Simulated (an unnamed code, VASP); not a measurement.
## Mg: VASP beside the unnamed code

Contents of INCAR:

```
ALGO     = Normal         # electronic algorithm
EDIFF    = 1E-6           # SCF threshold, eV
EDIFFG   = -0.01          # ionic threshold
ENCUT    = 600            # plane-wave cutoff, eV
GGA      = RP             # functional
IBRION   = 2              # ionic algorithm
ISIF     = 3              # what is computed and relaxed
ISMEAR   = -1             # smearing method
LASPH    = True           # aspherical terms in the spheres
LCHARG   = False          # write CHGCAR
LREAL    = False          # projectors in reciprocal space
LWAVE    = False          # write WAVECAR
NELM     = 100            # most SCF steps
NSW      = 80             # ionic steps
PREC     = Accurate       # precision mode
SIGMA    = 0.1            # smearing width, eV
```

Contents of KPOINTS:

```
k-points
0
Gamma
  9 9 9
```

POSCAR

```
Mg
1.0
    0.0000000000      3.1538244874      3.1538244874
    3.1538244874      0.0000000000      3.1538244874
    3.1538244874      3.1538244874      0.0000000000
Mg
2
Direct
    0.1250000000      0.1250000000      0.1250000000
    0.8750000000      0.8750000000      0.8750000000
```

Input for the unnamed code:

```yaml
crystal:
  lattice:
    - [0.0, 3.1538244874, 3.1538244874]
    - [3.1538244874, 0.0, 3.1538244874]
    - [3.1538244874, 3.1538244874, 0.0]
  atoms:
    - { symbol: Mg, position: [0.125, 0.125, 0.125] }
    - { symbol: Mg, position: [0.875, 0.875, 0.875] }
hamiltonian:
  xc: rpbe
  pseudopotentials:
    kind: paw
    paw:
      Mg: "pseudopotentials/Mg.paw"
basis:
  ecutwfc: 420
  fft_grid_basis: typed
kpoints:
  mp_grid: { grid: [9, 9, 9], shift: [0, 0, 0] }
magnetization:
  spin_polarized: false
scf:
  occupations: { method: fermi_dirac, width: 0.1 }
relax:
  max_steps: 60
  f_tol: 0.01
  cell: {}
```

Alike in both runs: task relaxation of cell and atoms; functional RPBE; k mesh 9 × 9 × 9; occupations fermi-dirac, width 0.1 eV; no spin polarisation.

|  | VASP | unnamed code |
| --- | --- | --- |
| version | VASP 6.6.1 | unnamed code |
| potentials or method | VASP PAW PBE potentials, release 64 (Mg), cutoff 600 eV | plane waves (420 eV) with PAW, scalar-relativistic |
| valence electrons in the cell | 4 | 20 |

```csv
,VASP,unnamed code,unnamed code less VASP
relaxed volume (Å³/atom),42.19,42.33,+0.140
relaxed cell length with the largest relative difference (Å),4.923,4.929,+0.0055
```

VASP's potentials were made for PBE, not for RPBE. VASP's potentials hold 4 valence electrons a cell and the unnamed code's 20, so a difference there can come from the potentials and not from the codes.

Noted on VASP's run: the volume moved by over 15 %.
